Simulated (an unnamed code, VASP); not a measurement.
## One calculation of Zr, two programs

```
Zr
1.0
     2.65333   -5.37745    0.00000
     2.65333    5.37745    0.00000
     0.00000    0.00000    3.16231
Zr
4
Direct
  0.13406 0.86594 0.00000
  0.63406 0.36594 0.50000
  0.86594 0.13406 0.00000
  0.36594 0.63406 0.50000
```

Alike in both runs: task relaxation of cell and atoms; functional PBEsol; k mesh 10 × 10 × 14; occupations gaussian, width 0.1 eV; no spin polarisation.

```csv
,VASP,unnamed code
version,VASP 6.6.1,unnamed code
potentials or method,"VASP PAW PBE potentials, release 64 (Zr_sv)","scalar-relativistic, plane waves, PAW"
plane-wave cutoff (eV),600,420
valence electrons in the cell,48,48
```

```csv
,VASP,unnamed code,unnamed code less VASP
"gap on the k mesh at the Fermi level, each at its own relaxed structure (eV)",none,none,-
relaxed volume (Å³/atom),22.59,22.57,-0.021
relaxed length of the cell vector where the two differ most in proportion (Å),5.999,5.995,-0.0035
```

VASP's potentials were made for PBE, not for PBEsol. A gap of «none» marks a metal or a gap that the smearing closes. The unnamed code's warnings: structure snapped to symmetry.
